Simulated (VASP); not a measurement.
Input of a VASP 6.6.1 run:

INCAR

```
PREC     = Accurate       # precision mode
ENCUT    = 500            # plane-wave cutoff, eV
EDIFF    = 1E-6           # SCF threshold, eV
ISMEAR   = 0              # smearing method
SIGMA    = 0.05           # smearing width, eV
LREAL    = F              # projectors in reciprocal space
LASPH    = T              # aspherical terms in the spheres
NELM     = 120            # most SCF steps
ALGO     = Normal         # electronic algorithm
ISIF     = 2              # what is computed and relaxed
LWAVE    = F              # write WAVECAR
LCHARG   = T              # write CHGCAR
GGA      = RP             # functional
LELF     = T              # ELF
LVHAR    = T            
NBANDS   = 11             # bands
GGA_COMPAT= F
```

Contents of KPOINTS:

```
Automatic mesh
0
Gamma
  8 8 8
```

POSCAR

```
AlAs
1.0
    4.0027900700      0.0000000000      0.0000000000
    2.0013950350      3.4665178866      0.0000000000
    2.0013950350      1.1555059622      3.2682644063
As Al
1 1
Direct
    0.7500000000      0.7500000000      0.7500000000
    0.0000000000      0.0000000000      0.0000000000
```

Potentials or basis: VASP PAW PBE potentials, release 64 (As, Al).

The run is started by

```bash
$ cat potpaw_PBE.64/As/POTCAR potpaw_PBE.64/Al/POTCAR > POTCAR
$ mpirun -np 1 vasp_std > vasp.out
```

(1) What does it give for the pressure?

(2) What does it give for the band gap on the k mesh?

Results:

(1) 4.3 GPa.

(2) 1.51 eV, indirect (least direct gap 2.19 eV).

Caveat: the PAW data sets were made with another functional, which shifts forces and pressure a little.

Cost: the RPBE single point behind this (2 atoms in its input) took 37 s on one MPI rank of AMD EPYC 7R13. The host was shared with other jobs, which can slow a run.
